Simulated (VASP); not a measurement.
# PrBe3Si in VASP: single point with PBE

Aim: the single point of PrBe3Si with PBE.

All numbers are computed with VASP 6.6.1; they aren't measurements. Logs are shortened: lines on timing, memory, paths and dates and some standing lists are left out, and cuts for length are marked.

## 1. The cell of the first run

The typed cell holds 5 atoms: a = 5.929 Å, b = 5.929 Å, c = 5.929 Å, α = 42.52°, β = 42.52°, γ = 42.52°.

## 2. Single point, PBE

INCAR

```
ALGO = Normal
EDIFF = 1E-6
ENCUT = 600
GGA = PE
GGA_COMPAT = F
ISIF = 2
ISMEAR = 0
LASPH = T
LCHARG = F
LMAXMIX = 6
LREAL = F
LWAVE = F
NBANDS = 20
NELM = 200
PREC = Accurate
SIGMA = 0.2
```

KPOINTS

```
k-points
0
Gamma
  5 5 5
```

POSCAR

```
PrBe3Si
1.0
    2.1497366406      1.2411510281      5.3839293042
   -2.1497366406      1.2411510281      5.3839293042
    0.0000000000     -2.4823020562      5.3839293042
Pr Be Si
1 3 1
Direct
    0.5000000000      0.5000000000      0.5000000000
    0.5000318388      0.4999681612      0.0000000000
    0.0000000000      0.5000318388      0.4999681612
    0.4999681612      0.0000000000      0.5000318388
    0.0000000000      0.0000000000      0.0000000000
```

Potentials or basis: VASP PAW PBE potentials, release 64 (Pr, Be, Si).

On the command line:

```sh
$ cat potpaw_PBE.64/Pr/POTCAR potpaw_PBE.64/Be/POTCAR potpaw_PBE.64/Si/POTCAR > POTCAR
$ mpirun -np 1 vasp_std > vasp.out
```

OUTCAR:

```text
EDIFF = 1E-6
   ENCUT = 600
   GGA = PE
   ISIF = 2
   ISMEAR = 0
   LASPH = T
   LREAL = F
   NELM = 200
   PREC = Accurate

 ion  position               nearest neighbor table
   1  0.500  0.500  0.500-   2 2.96   2 2.96   3 2.96   4 2.96   4 2.96   3 2.96
   2  0.500  0.500  0.000-   5 2.15   4 2.15   3 2.15   4 2.15   3 2.15   5 2.15   1 2.96   1 2.96

   3  0.000  0.500  0.500-   5 2.15   2 2.15   2 2.15   4 2.15   4 2.15   5 2.15   1 2.96   1 2.96

   4  0.500  0.000  0.500-   5 2.15   2 2.15   2 2.15   3 2.15   3 2.15   5 2.15   1 2.96   1 2.96

   5  0.000  0.000  0.000-   3 2.15   4 2.15   2 2.15   3 2.15   4 2.15   2 2.15

  LATTYP: Found a trigonal (rhomboedric) cell.
 ALAT       =     5.9286185787
 COS(alpha) =     0.7370376987

  Lattice vectors:

 A1 = (   2.1497366406,   1.2411510281,   5.3839293042)
 A2 = (  -2.1497366406,   1.2411510281,   5.3839293042)
 A3 = (   0.0000000000,  -2.4823020562,   5.3839293042)

Analysis of symmetry for initial positions (statically):
=====================================================================
 Subroutine PRICEL returns:
 Original cell was already a primitive cell.

 Routine SETGRP: Setting up the symmetry group for a
 trigonal (rhombohedral) supercell.

 Subroutine GETGRP returns: Found  6 space group operations
 (whereof  6 operations were pure point group operations)
 out of a pool of 12 trial point group operations.

The static configuration has the point symmetry D_3 .

Analysis of symmetry for dynamics (positions and initial velocities):
=====================================================================
 Subroutine PRICEL returns:
 Original cell was already a primitive cell.

 Routine SETGRP: Setting up the symmetry group for a
 trigonal (rhombohedral) supercell.

 Subroutine GETGRP returns: Found  6 space group operations
 (whereof  6 operations were pure point group operations)
 out of a pool of 12 trial point group operations.

The dynamic configuration has the point symmetry D_3 .

 Subroutine INISYM returns: Found  6 space group operations
 (whereof  6 operations are pure point group operations),
 and found     1 'primitive' translations

----------------------------------------------------------------------------------------

                                     Primitive cell

  volume of cell :      86.1907

  direct lattice vectors                    reciprocal lattice vectors
     2.149736641  1.241151028  5.383929304     0.232586630  0.134283953  0.061912651
    -2.149736641  1.241151028  5.383929304    -0.232586630  0.134283953  0.061912651
     0.000000000 -2.482302056  5.383929304     0.000000000 -0.268567907  0.061912651

  length of vectors
     5.928618579  5.928618579  5.928618579     0.275611859  0.275611859  0.275611859

  position of ions in fractional coordinates (direct lattice)
     0.500000000  0.500000000  0.500000000
     0.500031839  0.499968161  0.000000000
     0.000000000  0.500031839  0.499968161
     0.499968161  0.000000000  0.500031839
     0.000000000  0.000000000  0.000000000

  ion indices of the primitive-cell ions
   primitive index   ion index
                 1           1
                 2           2
                 3           3
                 4           4
                 5           5

----------------------------------------------------------------------------------------

 KPOINTS: k-points

Automatic generation of k-mesh.
 Grid dimensions read from file:
 generate k-points for:    5    5    5

 Generating k-lattice:

  Cartesian coordinates                     Fractional coordinates (reciprocal lattice)
     0.046517326  0.026856791  0.012382530     0.200000000 -0.000000000 -0.000000000
    -0.046517326  0.026856791  0.012382530    -0.000000000  0.200000000 -0.000000000
     0.000000000 -0.053713581  0.012382530    -0.000000000 -0.000000000  0.200000000

  Length of vectors
     0.055122372  0.055122372  0.055122372

  Shift w.r.t. Gamma in fractional coordinates (k-lattice)
     0.000000000  0.000000000  0.000000000

 Subroutine IBZKPT returns following result:
 ===========================================

 Found     19 irreducible k-points:

 Following reciprocal coordinates:
            Coordinates               Weight
  0.000000  0.000000  0.000000      1.000000
  0.200000  0.000000  0.000000      6.000000
  0.400000  0.000000  0.000000      6.000000
  0.200000  0.200000 -0.000000      6.000000
  0.400000  0.200000 -0.000000     12.000000
 -0.400000  0.200000  0.000000     12.000000
[... 11 lines left out ...]
  0.400000  0.400000  0.400000      2.000000
 -0.400000  0.400000  0.400000      6.000000
   k-points           NKPTS =     19   k-points in BZ     NKDIM =     19   number of bands    NBANDS=     20
   number of dos      NEDOS =    301   number of ions     NIONS =      5
   total plane-waves  NPLWV = 110592
   dimension x,y,z NGX =    48 NGY =   48 NGZ =   48
   dimension x,y,z NGXF=    96 NGYF=   96 NGZF=   96
   ions per type =               1   3   1
   NGX,Y,Z   is equivalent  to a cutoff of  13.46, 13.46, 13.46 a.u.
   NGXF,Y,Z  is equivalent  to a cutoff of  26.92, 26.92, 26.92 a.u.
 SYSTEM =  unknown system
   PREC   = accura    normal or accurate (medium, high low for compatibility)
   ISTART =      0    job   : 0-new  1-cont  2-samecut
   ICHARG =      2    charge: 1-file 2-atom 10-const
   ISPIN  =      1    spin polarized calculation?
   LNONCOLLINEAR =      F non collinear calculations
   LSORBIT =      F    spin-orbit coupling
   LASPH  =      T    aspherical Exc in radial PAW
   ENCUT  =  600.0 eV  44.10 Ry    6.64 a.u.  11.84 11.84 11.84*2*pi/ulx,y,z
   NELM   =    200;   NELMIN=  2; NELMDL= -5     # of ELM steps
   EDIFF  = 0.1E-05   stopping-criterion for ELM
   LREAL  =      F    real-space projection
   EDIFFG = 0.1E-04   stopping-criterion for IOM
   NSW    =      0    number of steps for IOM
   IBRION =     -1    ionic relax: 0-MD 1-quasi-New 2-CG
   NFREE  =      0    steps in history (QN), initial steepest desc. (CG)
   ISIF   =      2    stress and relaxation
   ISYM   =      2    0-nonsym 1-usesym 2-fastsym
   POTIM  = 0.5000    time-step for ionic-motion
   TEBEG  =    0.0;   TEEND  =   0.0 temperature during run
   PSTRESS=    0.0 pullay stress
   NELECT =      23.0000    total number of electrons
   NUPDOWN=      -1.0000    fix difference up-down
   EMIN   =  10.00;   EMAX   =-10.00  energy-range for DOS
   EFERMI =   0.00;   METHOD = LEGACY
   ISMEAR =     0;   SIGMA  =   0.20  broadening in eV -4-tet -1-fermi 0-gaus
   EFERMI_NEDOS =   21; number of points for ismear=-14 and -15
   IALGO  =     38    algorithm
   IMIX   =      4    mixing-type and parameters
     AMIX     =   0.40;   BMIX     =  1.00
     AMIX_MAG =   1.60;   BMIX_MAG =  1.00
  volume/ion in A,a.u.               =      17.24       116.33
  Fermi-wavevector in a.u.,A,eV,Ry     =   1.053976  1.991725 15.114234  1.110865
  Thomas-Fermi vector in A             =   2.189118
   LORBIT       =      0    0 simple, 1 ext, 2 COOP (PROOUT), +10 PAW based schemes
   GGA     = PE    functional components
   LHFCALC =     F    Hartree Fock is set to
   AEXX    =    0.0000 exact exchange contribution
   IVDW    =     0    specifies the selected vdW correction
   LEPSILON=     F    determine dielectric tensor
   LRPA    =     F    only Hartree local field effects (RPA)
 non-spin polarized calculation
 Gauss-broadening in eV      SIGMA  =   0.20
  energy-cutoff  :      600.00
  volume of cell :       86.19
 maximum number of plane-waves:      2898
   NGX = 23   NGY = 23   NGZ = 23

 number of electron      23.0000000 magnetization

 Free energy of the ion-electron system (eV)
  ---------------------------------------------------
  ext. energy  EPLUGINS =         0.00000000
  ---------------------------------------------------
  free energy    TOTEN  =       -20.78340515 eV

  energy without entropy =      -20.42650973  energy(sigma->0) =      -20.60495744

 E-fermi :   5.6164     XC(G=0):  -9.5895

 val. band max:        5.5983698305   @ k =  -0.4000   0.4000   0.2000
 cond. band min:       5.6168314137   @ k =   0.0000   0.0000   0.0000
 fundamental gap:      0.0184615832
 Fermi energy:         5.6164315510

 k-point     1 :       0.0000    0.0000    0.0000
  band No.  band energies     occupation
      1     -30.4115      2.00000
      2     -12.5599      2.00000
      3     -12.3897      2.00000
      4     -12.3897      2.00000
      5      -5.0446      2.00000
      6       1.4589      2.00000
[... 12 lines left out ...]
     19       6.1681      0.00010
     20       6.1681      0.00010

 k-point     2 :       0.2000    0.0000    0.0000
  band No.  band energies     occupation
      1     -30.4067      2.00000
      2     -12.5474      2.00000
      3     -12.4686      2.00000
      4     -12.4076      2.00000
      5      -4.7513      2.00000
      6       0.2655      2.00000
[... 12 lines left out ...]
     19       6.7341      0.00000
     20       6.7428      0.00000

 k-point     3 :       0.4000    0.0000    0.0000
  band No.  band energies     occupation
      1     -30.3991      2.00000
      2     -12.5925      2.00000
      3     -12.5264      2.00000
      4     -12.4363      2.00000
      5      -4.0708      2.00000
      6      -1.3420      2.00000
[... 12 lines left out ...]
     19       8.0159      0.00000
     20       8.1666      0.00000

 k-point     4 :       0.2000    0.2000   -0.0000
  band No.  band energies     occupation
      1     -30.4067      2.00000
      2     -12.5503      2.00000
      3     -12.4676      2.00000
      4     -12.4080      2.00000
      5      -4.7262      2.00000
      6       0.2790      2.00000
[... 314 lines left out ...]
 k-point    18 :       0.4000    0.4000    0.4000
  band No.  band energies     occupation
      1     -30.4115      2.00000
      2     -12.5876      2.00000
      3     -12.3888      2.00000
      4     -12.3888      2.00000
      5      -4.6856      2.00000
      6       0.7624      2.00000
[... 12 lines left out ...]
     19       6.8521      0.00000
     20       6.8521      0.00000

 k-point    19 :      -0.4000    0.4000    0.4000
  band No.  band energies     occupation
      1     -30.4067      2.00000
      2     -12.5698      2.00000
      3     -12.4664      2.00000
      4     -12.4071      2.00000
      5      -4.4730      2.00000
      6       0.3375      2.00000
[... 12 lines left out ...]
     19       7.0050      0.00000
     20       7.3439      0.00000

------------------------ aborting loop because EDIFF is reached ----------------------------------------

  FORCE on cell =-STRESS in cart. coord.  units (eV):
  Direction    XX          YY          ZZ          XY          YZ          ZX
  --------------------------------------------------------------------------------------
  -------------------------------------------------------------------------------------
  Total       -0.2664556     -0.2664556     -0.8206701     -0.0000000     -0.0000000      0.0000000
  in kB       -4.9530754     -4.9530754    -15.2552282     -0.0000000     -0.0000000      0.0000000
  external PRESSURE =      -8.3871264 kB  Pullay stress =       0.0000000 kB

 VOLUME and BASIS-vectors are now :
 -----------------------------------------------------------------------------
  energy-cutoff  :      600.00
  volume of cell :       86.19
      direct lattice vectors                 reciprocal lattice vectors
     2.149736641  1.241151028  5.383929304     0.232586630  0.134283953  0.061912651
    -2.149736641  1.241151028  5.383929304    -0.232586630  0.134283953  0.061912651
     0.000000000 -2.482302056  5.383929304     0.000000000 -0.268567907  0.061912651

 POSITION                                       TOTAL-FORCE (eV/Angst)
 -----------------------------------------------------------------------------------
      0.00000      0.00000      8.07589         0.000000     -0.000000      0.000000
      0.00014      1.24115      5.38393        -0.002326      0.000000     -0.000000
     -1.07494     -0.62046      5.38393         0.001163     -0.002014      0.000000
      1.07480     -0.62069      5.38393         0.001163      0.002014      0.000000
      0.00000      0.00000      0.00000         0.000000     -0.000000      0.000000
 -----------------------------------------------------------------------------------
    total drift:                                0.000000      0.000000     -0.000000

  FREE ENERGIE OF THE ION-ELECTRON SYSTEM (eV)
  ---------------------------------------------------
  free  energy   TOTEN  =       -20.7834051461 eV

  energy  without entropy=      -20.4265097316  energy(sigma->0) =      -20.60495744
```

It took 4 min on 1 thread of Intel Xeon 8259CL, shared host; peak memory 0.36 GiB.

What came out:

```yaml
Free_energy: -20.7834 eV
Pressure: -0.8 GPa
```

Forces in eV/Å, atoms in the order of the input:
```
Pr   0.000  0.000  0.000
Be  -0.002  0.000  0.000
Be   0.001 -0.002  0.000
Be   0.001  0.002  0.000
Si   0.000  0.000  0.000
```

Caveat: spin-orbit coupling is left out, which moves the levels of the heavy elements; without U or exact exchange the f levels are misplaced, which can close gaps and shift moments and volumes.
